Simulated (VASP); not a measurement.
# Na (Fd-3m) in VASP: single point with PBE

Aim: the single point of Na with PBE.

Program: VASP 6.6.1. These are calculated values, not measurements. Logs are shortened: lines on timing, memory, paths and dates and some standing lists are left out, and cuts for length are marked.

## (1) The cell of the first run

It takes space group Fd-3m (No. 227, cubic). Conventional cell: a = 7.579 Å, b = 7.579 Å, c = 7.579 Å, α = 90.00°, β = 90.00°, γ = 90.00°. Na (site symmetry -43m) has 4 Na at 3.28 Å within 4.3 Å.

This isn't the form of Na at room conditions, which is bcc.

## (2) Single point, PBE

Input file INCAR:

```
SYSTEM = Na
PREC     = Accurate       ! precision mode
ENCUT    = 520            ! plane-wave cutoff, eV
EDIFF    = 1E-6           ! SCF threshold, eV
ISMEAR   = -1             ! smearing method
SIGMA    = 0.06122561905347299 ! smearing width, eV
LREAL    = .FALSE.        ! projectors in reciprocal space
LASPH    = .TRUE.         ! aspherical terms in the spheres
NELM     = 100            ! most SCF steps
ALGO     = Normal         ! electronic algorithm
ISIF     = 2              ! what is computed and relaxed
LWAVE    = .FALSE.        ! write WAVECAR
LCHARG   = .FALSE.        ! write CHGCAR
GGA      = PE             ! functional
NBANDS   = 14             ! bands
```

Input file KPOINTS:

```
Automatic mesh
0
G
  25 25 25
  0 0 0
```

Input file POSCAR:

```
Na
1.0
    0.0000000000      3.7897374291      3.7897374291
    3.7897374291      0.0000000000      3.7897374291
    3.7897374291      3.7897374291      0.0000000000
Na
2
Direct
    0.0000000000      0.0000000000      0.0000000000
    0.2500000000      0.2500000000      0.2500000000
```

Potentials or basis: VASP PAW PBE potentials, release 64 (Na_pv).

The run is started by

```bash
$ cat potpaw_PBE.64/Na_pv/POTCAR > POTCAR
$ mpirun -np 1 vasp_std > vasp.out
```

OUTCAR:

```text
SYSTEM = Na
   PREC = Accurate
   ENCUT = 520
   EDIFF = 1E-6
   ISMEAR = -1
   LREAL = .FALSE.
   LASPH = .TRUE.
   NELM = 100
   ISIF = 2
   GGA = PE

 ion  position               nearest neighbor table
   1  0.000  0.000  0.000-
   2  0.250  0.250  0.250-

  LATTYP: Found a face centered cubic cell.
 ALAT       =     7.5794748582

  Lattice vectors:

 A1 = (   0.0000000000,   3.7897374291,   3.7897374291)
 A2 = (   3.7897374291,   0.0000000000,   3.7897374291)
 A3 = (   3.7897374291,   3.7897374291,   0.0000000000)

Analysis of symmetry for initial positions (statically):
=====================================================================
 Subroutine PRICEL returns:
 Original cell was already a primitive cell.

 Routine SETGRP: Setting up the symmetry group for a
 face centered cubic supercell.

 Subroutine GETGRP returns: Found 48 space group operations
 (whereof 24 operations were pure point group operations)
 out of a pool of 48 trial point group operations.

The static configuration has the point symmetry T_d .
 The point group associated with its full space group is O_h .

Analysis of symmetry for dynamics (positions and initial velocities):
=====================================================================
 Subroutine PRICEL returns:
 Original cell was already a primitive cell.

 Routine SETGRP: Setting up the symmetry group for a
 face centered cubic supercell.

 Subroutine GETGRP returns: Found 48 space group operations
 (whereof 24 operations were pure point group operations)
 out of a pool of 48 trial point group operations.

The dynamic configuration has the point symmetry T_d .
 The point group associated with its full space group is O_h .

 Subroutine INISYM returns: Found 48 space group operations
 (whereof 24 operations are pure point group operations),
 and found     1 'primitive' translations

----------------------------------------------------------------------------------------

                                     Primitive cell

  volume of cell :     108.8572

  direct lattice vectors                    reciprocal lattice vectors
     0.000000000  3.789737429  3.789737429    -0.131935262  0.131935262  0.131935262
     3.789737429  0.000000000  3.789737429     0.131935262 -0.131935262  0.131935262
     3.789737429  3.789737429  0.000000000     0.131935262  0.131935262 -0.131935262
[... 90 lines left out ...]
   ISIF   =      2    stress and relaxation
   ISYM   =      2    0-nonsym 1-usesym 2-fastsym
   POTIM  = 0.5000    time-step for ionic-motion
   TEBEG  =    0.0;   TEEND  =   0.0 temperature during run
   PSTRESS=    0.0 pullay stress
   NELECT =      14.0000    total number of electrons
   NUPDOWN=      -1.0000    fix difference up-down
   EMIN   =  10.00;   EMAX   =-10.00  energy-range for DOS
   EFERMI =   0.00;   METHOD = LEGACY
   ISMEAR =    -1;   SIGMA  =   0.06  broadening in eV -4-tet -1-fermi 0-gaus
   EFERMI_NEDOS =   21; number of points for ismear=-14 and -15
   IALGO  =     38    algorithm
   IMIX   =      4    mixing-type and parameters
     AMIX     =   0.40;   BMIX     =  1.00
     AMIX_MAG =   1.60;   BMIX_MAG =  1.00
  volume/ion in A,a.u.               =      54.43       367.30
  Fermi-wavevector in a.u.,A,eV,Ry     =   0.826352  1.561579  9.290841  0.682858
  Thomas-Fermi vector in A             =   1.938369
   LORBIT       =      0    0 simple, 1 ext, 2 COOP (PROOUT), +10 PAW based schemes
   GGA     = PE    functional components
   LHFCALC =     F    Hartree Fock is set to
   AEXX    =    0.0000 exact exchange contribution
   IVDW    =     0    specifies the selected vdW correction
   LEPSILON=     F    determine dielectric tensor
   LRPA    =     F    only Hartree local field effects (RPA)
 non-spin polarized calculation
  energy-cutoff  :      520.00
  volume of cell :      108.86
 maximum number of plane-waves:      2953
   NGX = 19   NGY = 19   NGZ = 19

 number of electron      13.9999986 magnetization

 Free energy of the ion-electron system (eV)
  ---------------------------------------------------
  ext. energy  EPLUGINS =         0.00000000
  ---------------------------------------------------
  free energy    TOTEN  =        -1.95445015 eV

  energy without entropy =       -1.94090736  energy(sigma->0) =       -1.94767875

 E-fermi :  -0.6088     XC(G=0):  -5.4943

 val. band max:       -0.6096776085   @ k =  -0.4000   0.2400   0.0800
 cond. band min:      -0.6049928917   @ k =   0.4400   0.0000   0.0000
 fundamental gap:      0.0046847168
 Fermi energy:        -0.6088168372

 k-point     1 :       0.0000    0.0000    0.0000
  band No.  band energies     occupation
      1     -26.0236      2.00000
      2     -26.0236      2.00000
      3     -26.0236      2.00000
      4     -25.9898      2.00000
      5     -25.9898      2.00000
      6     -25.9898      2.00000
      7      -3.1537      2.00000
      8       3.9745      0.00000
      9       3.9745      0.00000
     10       3.9745      0.00000
     11       4.2988      0.00000
     12       4.2988      0.00000
     13       4.2988      0.00000
     14       5.9784      0.00000
[... 377 lines left out ...]
      1     -26.0272      2.00000
      2     -26.0271      2.00000
      3     -26.0221      2.00000
      4     -25.9920      2.00000
      5     -25.9865      2.00000
      6     -25.9864      2.00000
      7      -1.7431      2.00000
      8      -0.4889      0.24707
      9       3.0961      0.00000
     10       3.1720      0.00000
     11       3.9240      0.00000
     12       4.2468      0.00000
     13       4.5332      0.00000
     14       5.2913      0.00000

 [... further k-points ...]

------------------------ aborting loop because EDIFF is reached ----------------------------------------

  FORCE on cell =-STRESS in cart. coord.  units (eV):
  Direction    XX          YY          ZZ          XY          YZ          ZX
  --------------------------------------------------------------------------------------
  -------------------------------------------------------------------------------------
  Total        0.0048018      0.0048018      0.0048018      0.0000000      0.0000000      0.0000000
  in kB        0.0706739      0.0706739      0.0706739      0.0000000      0.0000000      0.0000000
  external PRESSURE =       0.0706739 kB  Pullay stress =       0.0000000 kB

 VOLUME and BASIS-vectors are now :
 -----------------------------------------------------------------------------
  energy-cutoff  :      520.00
  volume of cell :      108.86
      direct lattice vectors                 reciprocal lattice vectors
     0.000000000  3.789737429  3.789737429    -0.131935262  0.131935262  0.131935262
     3.789737429  0.000000000  3.789737429     0.131935262 -0.131935262  0.131935262
     3.789737429  3.789737429  0.000000000     0.131935262  0.131935262 -0.131935262

 POSITION                                       TOTAL-FORCE (eV/Angst)
 -----------------------------------------------------------------------------------
      0.00000      0.00000      0.00000        -0.000000     -0.000000     -0.000000
      1.89487      1.89487      1.89487         0.000000      0.000000      0.000000
 -----------------------------------------------------------------------------------
    total drift:                               -0.000000     -0.000000      0.000000

  FREE ENERGIE OF THE ION-ELECTRON SYSTEM (eV)
  ---------------------------------------------------
  free  energy   TOTEN  =        -1.9544501488 eV

  energy  without entropy=       -1.9409073552  energy(sigma->0) =       -1.94767875
```

OSZICAR:

```text
N       E                     dE             d eps       ncg     rms          rms(c)
DAV:   1     0.932767917375E+02    0.93277E+02   -0.72616E+03 12876   0.848E+02
DAV:   2     0.178773924588E+01   -0.91489E+02   -0.90827E+02 13256   0.251E+02
DAV:   3    -0.189735023235E+01   -0.36851E+01   -0.36820E+01 16448   0.612E+01
DAV:   4    -0.195542493094E+01   -0.58075E-01   -0.58072E-01 14090   0.809E+00
DAV:   5    -0.195691674648E+01   -0.14918E-02   -0.14918E-02 16786   0.135E+00    0.178E-01
DAV:   6    -0.195551712671E+01    0.13996E-02   -0.11215E-03 16088   0.348E-01    0.117E-01
DAV:   7    -0.195445168738E+01    0.10654E-02   -0.20521E-03 17058   0.350E-01    0.194E-02
DAV:   8    -0.195445076070E+01    0.92668E-06   -0.20358E-04 15964   0.200E-01    0.612E-03
DAV:   9    -0.195445014877E+01    0.61194E-06   -0.74812E-06 16732   0.425E-02
   1 F= -.19544501E+01 E0= -.19476788E+01  d E =-.135428E-01
```

Wall time 8.5 min (1 thread of Intel Xeon 8259CL, shared host); peak memory 0.61 GiB.

Results:

* Free energy: -1.9545 eV
* Pressure: 0.0 GPa
* Band gap on the k mesh: zero (bands 7 and 8 overlap by 0.60 eV)
